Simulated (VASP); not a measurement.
Here is a VASP 6.6.1 calculation.

INCAR

```
PREC = Accurate
ENCUT = 600
EDIFF = 1E-6
ISMEAR = 0
SIGMA = 0.1
LREAL = False
LASPH = True
NELM = 150
ALGO = Normal
ISIF = 3
LWAVE = False
LCHARG = False
ISPIN = 2
MAGMOM = 3 0 0
LORBIT = 11
LMAXMIX = 4
GGA = PE
IVDW = 12
IBRION = 2
NSW = 90
EDIFFG = -0.04
```

KPOINTS

```
regular mesh
0
Gamma
  6 6 4
```

File POSCAR:

```
CrO2
1.0
    2.8905000000      0.0000000000      0.0000000000
   -1.4452500000      2.5032464300      0.0000000000
    0.0000000000      0.0000000000      4.6172468900
Cr O
1 2
Direct
    0.0000000000      0.0000000000      0.0000000000
    0.3333333300      0.6666666700      0.7421429900
    0.6666666700      0.3333333300      0.2578570100
```

Potentials or basis: VASP PAW PBE potentials, release 64 (Cr_pv, O).

Launch:

```sh
$ cat potpaw_PBE.64/Cr_pv/POTCAR potpaw_PBE.64/O/POTCAR > POTCAR
$ mpirun -np 1 vasp_std > vasp.out
```

(1) What does it give for the dispersion energy per atom?

(2) What does it give for the relaxed volume?

(3) What does it give for the band gap on the k mesh?

(4) Predict the space group after relaxing (to 0.1 Å).

Results:

(1) -0.164 eV.

(2) 10.61 Å³/atom.

(3) zero (filled and empty bands overlap).

(4) P-3m1 (No. 164).

Caveat: the k points lie up to 0.42 Å⁻¹ apart in the final cell; an empty level that is flat over the whole mesh can mark a ghost state of the potentials, or a narrow d or f band; a cell with one magnetic atom can't hold antiferromagnetic order, which such compounds often take; semilocal functionals often make such compounds metallic where correlation or magnetic order opens a gap, which also shifts bond lengths.

Cost: a run of the PBE+D3(BJ) cell relaxation behind this (3 atoms in its input) took 3.7 min on one MPI rank of Intel Xeon Platinum 8259CL (Skylake/Cascade Lake). The machine was shared with other jobs, which can slow a run.
